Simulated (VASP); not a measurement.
Ta: single point with LDA

Ta:

```
Ta
1.0
    -1.60992    1.60992    1.60992
     1.60992   -1.60992    1.60992
     1.60992    1.60992   -1.60992
Ta
1
Direct
  0.00000 0.00000 0.00000
```

```
Program                : VASP 6.6.1
Task                   : single point
Functional             : LDA
Potentials or basis    : VASP PAW LDA potentials, release 64 (Ta_pv)
Cutoff                 : 500 eV
k mesh                 : 18 × 18 × 18
Occupations            : gaussian, width 0.1 eV
Spin                   : no spin polarisation
Dipole correction      : no
Further INCAR settings : ALGO = Normal; EDIFF = 1e-06; NBANDS = 12
```

| Property | Result |
| --- | --- |
| Pressure | 8.2 GPa |
| Band gap on the k mesh | zero (an odd number of electrons rules out a gap without spin polarisation) |

Levels at points of the mesh, in eV from the Fermi level:
| k point | band 2 | band 3 | band 4 | band 5 | band 6 | band 7 | band 8 | band 9 |
| --- | --- | --- | --- | --- | --- | --- | --- | --- |
| (0.00, 0.00, 0.00) | -32.58 | -32.58 | -8.11 | 0.68 | 0.68 | 0.68 | 4.21 | 4.21 |
| (0.50, 0.00, 0.00) | -33.07 | -32.60 | -4.71 | -1.81 | 2.14 | 4.15 | 5.26 | 8.54 |
| (0.50, 0.50, 0.50) | -33.64 | -33.64 | -4.28 | -4.28 | 7.44 | 7.44 | 7.44 | 9.50 |

It took 21 s on 1 thread of Intel Xeon 8481C (shared host), peak memory 0.14 GiB.

Caveat: the cell stands under pressure; spin-orbit coupling is left out, which moves the levels of the heavy elements.
